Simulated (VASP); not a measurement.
# Mo5S8 in VASP: a series of runs, part 2 of 2

VASP 6.6.1.

### 3 Single point, PBEsol

File INCAR:

```
ALGO = Normal ; EDIFF = 1E-6
ENCUT = 400 ; GGA = PS
GGA_COMPAT = F ; ISIF = 2
ISMEAR = 0 ; LASPH = T
LCHARG = F ; LREAL = F
LWAVE = F ; NBANDS = 71
NELM = 120 ; NELMDL = -8
PREC = Accurate ; SIGMA = 0.05
```

File KPOINTS:

```
k-points
0
Gamma
  2 2 1
```

File POSCAR:

```
Mo5S8
1.0
    6.3600000000      0.0000000000      0.0000000000
   -3.1800000000      5.5079220000      0.0000000000
    0.0000000000      0.0000000000     14.1500000000
Mo S
5 8
Direct
    0.0068025633     -0.0038275778      0.1863082686
    0.0068302311      0.4945727263      0.1863185866
    0.5021480739     -0.0071032233      0.1834701767
    0.5119834558      0.4978952135      0.1850043110
    0.4982025536      0.9907349814      0.3852875618
    0.3404864906      0.1745968806      0.3019789399
    0.3398271686      0.1624423875      0.0771350530
    0.3401771907      0.6489169600      0.3021975972
    0.3398563750      0.6611602343      0.0770961131
    0.8342386836      0.1590113295      0.2963421201
    0.8368138008      0.1603744570      0.0776186572
    0.8434545347      0.6637052958      0.2940182332
    0.8439644620      0.6639109995      0.0761995760
```

Potentials or basis: VASP PAW PBE potentials, release 64 (Mo_sv, S).

Command:

```console
$ cat potpaw_PBE.64/Mo_sv/POTCAR potpaw_PBE.64/S/POTCAR > POTCAR
$ mpirun -np 1 vasp_std > vasp.out
```

OUTCAR:

```text
EDIFF = 1E-6
   ENCUT = 400
   GGA = PS
   ISIF = 2
   ISMEAR = 0
   LASPH = T
   LREAL = F
   NELM = 120
   NELMDL = -8
   PREC = Accurate

 ion  position               nearest neighbor table
   1  0.007  0.996  0.186-  12 2.38   7 2.40  11 2.40  13 2.40  10 2.42   6 2.46   4 3.16   3 3.16
                             2 3.17   2 3.19   3 3.20   4 3.20
   2  0.007  0.495  0.186-  12 2.38   9 2.40  11 2.40  13 2.40  10 2.42   8 2.46   4 3.16   3 3.16
                             1 3.17   1 3.19   3 3.20   4 3.20
   3  0.502  0.993  0.183-   9 2.37   7 2.37  11 2.38  10 2.43   6 2.53   8 2.53   5 2.86   2 3.16
                             1 3.16   4 3.18   4 3.18   1 3.20   2 3.20
   4  0.512  0.498  0.185-  12 2.39  13 2.39   7 2.40   9 2.40   6 2.43   8 2.43   2 3.16   1 3.16
                             3 3.18   3 3.18   1 3.20   2 3.20
   5  0.498  0.991  0.385-   8 2.22   6 2.22  10 2.24   3 2.86
   6  0.340  0.175  0.302-   5 2.22   4 2.43   1 2.46   3 2.53
   7  0.340  0.162  0.077-   3 2.37   4 2.40   1 2.40
[... 494 lines left out ...]
     71       3.7965      0.00000

------------------------ aborting loop because EDIFF is reached ----------------------------------------

  FORCE on cell =-STRESS in cart. coord.  units (eV):
  Direction    XX          YY          ZZ          XY          YZ          ZX
  --------------------------------------------------------------------------------------
  -------------------------------------------------------------------------------------
  Total       -2.8173848     -1.7882156     -0.4813125     -0.8617648      0.0029097     -0.0277239
  in kB       -9.1065823     -5.7800172     -1.5557378     -2.7854667      0.0094048     -0.0896114
  external PRESSURE =      -5.4807791 kB  Pullay stress =       0.0000000 kB

 VOLUME and BASIS-vectors are now :
 -----------------------------------------------------------------------------
  energy-cutoff  :      400.00
  volume of cell :      495.68
      direct lattice vectors                 reciprocal lattice vectors
     6.360000000  0.000000000  0.000000000     0.157232704  0.090778337  0.000000000
    -3.180000000  5.507922000  0.000000000     0.000000000  0.181556674  0.000000000
     0.000000000  0.000000000 14.150000000     0.000000000  0.000000000  0.070671378

 POSITION                                       TOTAL-FORCE (eV/Angst)
 -----------------------------------------------------------------------------------
     -3.12456      5.48684      2.63626         0.009937     -0.005699     -0.022977
     -1.52930      2.72407      2.63641         0.003387      0.005159     -0.024474
      0.03625      5.46880      2.59610        -0.007825     -0.008165     -0.003593
      1.67291      2.74237      2.61781         0.008089      0.002418     -0.017659
      0.01803      5.45689      5.45182        -0.001567      0.000293      0.016223
      1.61028      0.96167      4.27300        -0.006458     -0.006263      0.021181
      1.64473      0.89472      1.09146         0.000481      0.003579     -0.010965
      0.09997      3.57418      4.27610        -0.013100      0.002815      0.014739
      0.05900      3.64162      1.09091         0.000566     -0.001504     -0.006201
      4.80010      0.87582      4.19324         0.005947      0.008644      0.034079
      4.81214      0.88333      1.09830         0.001686      0.001842     -0.001605
      3.25379      3.65564      4.16036         0.000832     -0.001712     -0.004219
      3.25638      3.65677      1.07822        -0.001975     -0.001406      0.005471
 -----------------------------------------------------------------------------------
    total drift:                                0.000691      0.000085     -0.000706

  FREE ENERGIE OF THE ION-ELECTRON SYSTEM (eV)
  ---------------------------------------------------
  free  energy   TOTEN  =      -100.4227014884 eV

  energy  without entropy=     -100.4111222156  energy(sigma->0) =     -100.41691185
```

OSZICAR:

```text
N       E                     dE             d eps       ncg     rms          rms(c)
DAV:   1     0.845292980217E+03    0.84529E+03   -0.58205E+04   760   0.117E+03
DAV:   2    -0.398838637301E+02   -0.88518E+03   -0.86423E+03   712   0.314E+02
DAV:   3    -0.104109347905E+03   -0.64225E+02   -0.62959E+02   672   0.743E+01
[... 21 lines left out ...]
DAV:  25    -0.100422660527E+03   -0.75222E-04   -0.63053E-06   536   0.468E-03    0.451E-03
DAV:  26    -0.100422693902E+03   -0.33375E-04   -0.46716E-06   464   0.318E-03    0.224E-03
DAV:  27    -0.100422699196E+03   -0.52939E-05   -0.10479E-06   456   0.188E-03    0.100E-03
DAV:  28    -0.100422700951E+03   -0.17545E-05   -0.36953E-07   408   0.111E-03    0.713E-04
DAV:  29    -0.100422701488E+03   -0.53764E-06   -0.11575E-07   432   0.625E-04
   1 F= -.10042270E+03 E0= -.10041691E+03  d E =-.115793E-01
```

Wall time 8.6 min (1 thread of Intel Xeon 8259CL, shared host); peak memory 0.45 GiB.

Results:

```
Free energy            : -100.4227 eV
Largest force          : 0.036 eV/Å
Band gap on the k mesh : zero (bands 59 and 60 overlap by 0.29 eV)
```

Forces in eV/Å, atoms in the order of the input:
```
Mo   0.010 -0.006 -0.023
Mo   0.003  0.005 -0.024
Mo  -0.008 -0.008 -0.004
Mo   0.008  0.002 -0.018
Mo  -0.002  0.000  0.016
S   -0.006 -0.006  0.021
S    0.000  0.004 -0.011
S   -0.013  0.003  0.015
S    0.001 -0.002 -0.006
S    0.006  0.009  0.034
S    0.002  0.002 -0.002
S    0.001 -0.002 -0.004
S   -0.002 -0.001  0.005
```

Caveat: the k points lie up to 0.57 Å⁻¹ apart; there is no dipole correction, which matters where the two faces differ; the PAW data sets were made with another functional, which shifts forces and pressure a little.

### 4 Single point, PBEsol

File INCAR:

```
ALGO = Normal ; EDIFF = 1E-6
ENCUT = 400 ; GGA = PS
GGA_COMPAT = False ; ISIF = 2
ISMEAR = 0 ; LASPH = True
LCHARG = False ; LREAL = False
LWAVE = False ; NBANDS = 71
NELM = 120 ; NELMDL = -8
PREC = Accurate ; SIGMA = 0.05
```

KPOINTS is that of step 3.

File POSCAR:

```
Mo5S8
1.0
    6.3600000000      0.0000000000      0.0000000000
   -3.1800000000      5.5079220000      0.0000000000
    0.0000000000      0.0000000000     14.1500000000
Mo S
5 8
Direct
    0.0120319663     -0.0112646838      0.1791673498
   -0.0052162798      0.4796954278      0.1893779505
    0.5201467024      0.0043764236      0.1897262191
    0.5205737265      0.4798009122      0.1895092580
    0.6815436162      1.3239067293      0.3601369611
    0.3125920655      0.1381388480      0.3039763251
    0.3537805373      0.1586667349      0.0766124382
    0.3446475638      0.6539014169      0.2933438869
    0.3453912555      0.6546510644      0.0859798587
    0.8633111486      0.1368405362      0.3044930035
    0.8404811653      0.1588767960      0.0765508127
    0.8640885737      0.6915243172      0.3036571025
    0.8414135635      0.6472758692      0.0764441696
```

Command:

```console
$ cat potpaw_PBE.64/Mo_sv/POTCAR potpaw_PBE.64/S/POTCAR > POTCAR
$ mpirun -np 1 vasp_std > vasp.out
```

Wall time 7.6 min (1 thread of Intel Xeon 8259CL, shared host); peak memory 0.44 GiB.

Results (log left out):

* Free energy: -100.3502 eV
* Largest force: 0.083 eV/Å
* Band gap on the k mesh: 0.42 eV (least direct gap 0.49 eV)

Forces on the atoms (eV/Å):
```
Mo   0.002 -0.014 -0.024
Mo   0.009  0.004 -0.028
Mo   0.002  0.016 -0.025
Mo   0.000  0.005 -0.031
Mo  -0.021 -0.055  0.058
S   -0.009  0.019 -0.004
S   -0.009  0.006  0.010
S    0.008  0.019  0.012
S    0.003  0.003  0.000
S   -0.011  0.039 -0.018
S    0.016  0.006  0.009
S    0.004 -0.034  0.031
S    0.007 -0.013  0.010
```

Levels at points of the mesh, in eV from the valence-band top:
| k point | band 57 | band 58 | band 59 | band 60 | band 61 | band 62 |
| --- | --- | --- | --- | --- | --- | --- |
| (0.00, 0.00, 0.00) | -0.04 | -0.03 | 0.00 | 0.54 | 0.55 | 1.72 |
| (0.50, 0.00, 0.00) | -0.26 | -0.13 | -0.08 | 0.42 | 0.50 | 1.26 |
| (0.00, 0.50, 0.00) | -0.27 | -0.12 | -0.07 | 0.42 | 0.49 | 1.27 |
| (0.50, 0.50, 0.00) | -0.26 | -0.13 | -0.08 | 0.43 | 0.49 | 1.26 |

Caveat: the k points lie up to 0.57 Å⁻¹ apart; there is no dipole correction, which matters where the two faces differ; the PAW data sets were made with another functional, which shifts forces and pressure a little.
